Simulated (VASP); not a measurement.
Write the native input for VASP 6.6.1 that does the following.

```yaml
Task: single point
Functional: PBE
Potentials_or_basis: VASP PAW PBE potentials, release 64 (Re)
Cutoff: 520 eV
k_mesh: 18 × 18 × 10
Occupations: gaussian, width 0.1 eV
Spin: no spin polarisation
Dipole_correction: no
Further_INCAR_settings: ALGO = Normal; EDIFF = 1e-06; NBANDS = 14
```

The structure of Re lies in POSCAR:

```
Re
1.0
    2.6591298141      0.0000000000      0.0000000000
   -1.3295649070      2.3028739710      0.0000000000
    0.0000000000      0.0000000000      4.2970679270
Re
2
Direct
    0.3333333333      0.6666666667      0.2500000000
    0.6666666667      0.3333333333      0.7500000000
```

The input as run:

INCAR

```
PREC = Accurate
ENCUT = 520
EDIFF = 1E-6
ISMEAR = 0
SIGMA = 0.1
LREAL = False
LASPH = True
NELM = 80
ALGO = Normal
ISIF = 2
LWAVE = False
LCHARG = False
GGA = PE
NBANDS = 14
```

KPOINTS

```
Automatic mesh
0
Gamma
  18 18 10
```

Potentials or basis: VASP PAW PBE potentials, release 64 (Re).

The run is started by

```sh
$ cat potpaw_PBE.64/Re/POTCAR > POTCAR
$ mpirun -np 1 vasp_std > vasp.out
```

Results of the run:

- Pressure: 62.4 GPa
- Band gap on the k mesh: zero (bands 7 and 8 overlap by 3.92 eV)

Caveat: the cell stands under pressure; spin-orbit coupling is left out, which moves the levels of the heavy elements.

Wall time 53 s on 1 thread of Intel(R) Xeon(R) 6975P-C (Granite Rapids), with other jobs on the host, peak memory 0.19 GiB.
